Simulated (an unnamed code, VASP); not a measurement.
# Two plane-wave programs on TaAl5B

```
Ta Al B
1.0
     2.97283    0.00000    0.00000
    -1.48641    2.57455    0.00000
     0.00000    0.00000   28.32835
Ta Al B
2 10 2
Direct
  0.00000 0.00000 0.43936
  0.00000 0.00000 0.56064
  0.66667 0.33333 0.27933
  0.00000 0.00000 0.20075
  0.33333 0.66667 0.12051
  0.66667 0.33333 0.04043
  0.33333 0.66667 0.95957
  0.66667 0.33333 0.64024
  0.33333 0.66667 0.35976
  0.00000 0.00000 0.79925
  0.66667 0.33333 0.87949
  0.33333 0.66667 0.72067
  0.33333 0.66667 0.50010
  0.66667 0.33333 0.49990
```

Alike in both runs: task relaxation of cell and atoms; functional PBE; k mesh 12 × 12 × 2; occupations gaussian, width 0.1 eV; no spin polarisation.

```csv
,VASP,unnamed code
version,VASP 6.6.1,unnamed code
potentials or method,"VASP PAW PBE potentials, release 64 (Ta_pv, Al, B)","scalar-relativistic, plane waves, PAW"
plane-wave cutoff (eV),600,420
valence electrons in the cell,58,62
```

```tsv
	VASP	unnamed code	unnamed code less VASP
gap on the k mesh at the Fermi level, each at its own relaxed structure (eV)	none	none	-
relaxed volume (Å³/atom)	15.50	15.50	-0.001
relaxed length of the cell vector where the two differ most in proportion (Å)	2.973	2.973	-0.0002
```

A gap of «none» marks a metal or a gap that the smearing closes. VASP's potentials hold 58 valence electrons a cell and the unnamed code's 62, so a difference there can come from the potentials and not from the codes.

Spin-orbit coupling is off throughout. Noted on VASP's run: too few bands were computed for a metal, which touches its energy and stress.

How long it took:

- unnamed code: 85 s of wall time on 1 thread of an Intel Xeon Platinum 8488C (Sapphire Rapids), started by `dft run input.yaml --threads 1 --pin off --max-ram 2560MiB --backend cpu --events-out ev --progress --plain --runs-dir out`.

Each run was timed once on a host shared with other jobs, which can slow it. The unnamed code's time covers its whole relaxation, of 4 steps. The unnamed code was a development build.
